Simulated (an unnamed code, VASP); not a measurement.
## Two plane-wave programs on Ga

```
Ga
1.0
     2.65456    0.00000    0.00000
    -1.32728    2.29891    0.00000
     0.00000    0.00000    8.54566
Ga
4
Direct
  0.00000 0.00000 0.00000
  0.33333 0.66667 0.25000
  0.00000 0.00000 0.50000
  0.66667 0.33333 0.75000
```

Alike in both runs: task relaxation of cell and atoms; functional PBE; k mesh 12 × 12 × 4; occupations gaussian, width 0.1 eV; no spin polarisation.

```csv
,VASP,unnamed code
version,VASP 6.6.1,unnamed code
potentials or method,"VASP PAW PBE potentials, release 64 (Ga_d), cutoff 500 eV","scalar-relativistic, plane waves, PAW"
valence electrons in the cell,52,52
```

VASP gave:

```
gap on the k mesh at the Fermi level, each at its own relaxed structure (eV) : none
relaxed volume (Å³/atom)                                                     : 18.89
relaxed cell length with the largest relative difference (Å)                 : 9.681
```

**Question.** Estimate the unnamed code's values.

**Answer.** gap on the k mesh at the Fermi level, each at its own relaxed structure (eV): none; relaxed volume (Å³/atom): 18.93; relaxed cell length with the largest relative difference (Å): 9.479.

A gap of «none» marks a metal or a gap that the smearing closes.

Noted on VASP's run: the volume moved by over 15 %.

Time and hardware:

- unnamed code: 27 s of wall time on 1 thread of an Intel Xeon 6975P-C (Granite Rapids), started by `dft run input.yaml --threads 1 --pin off --max-ram 2560MiB --backend cpu --events-out ev --progress --plain --runs-dir out`.

Each run was timed once on a shared host, so it is rough. The unnamed code's time covers its whole relaxation, of 9 steps. The unnamed code was a development build. These times show the scale of the cost.
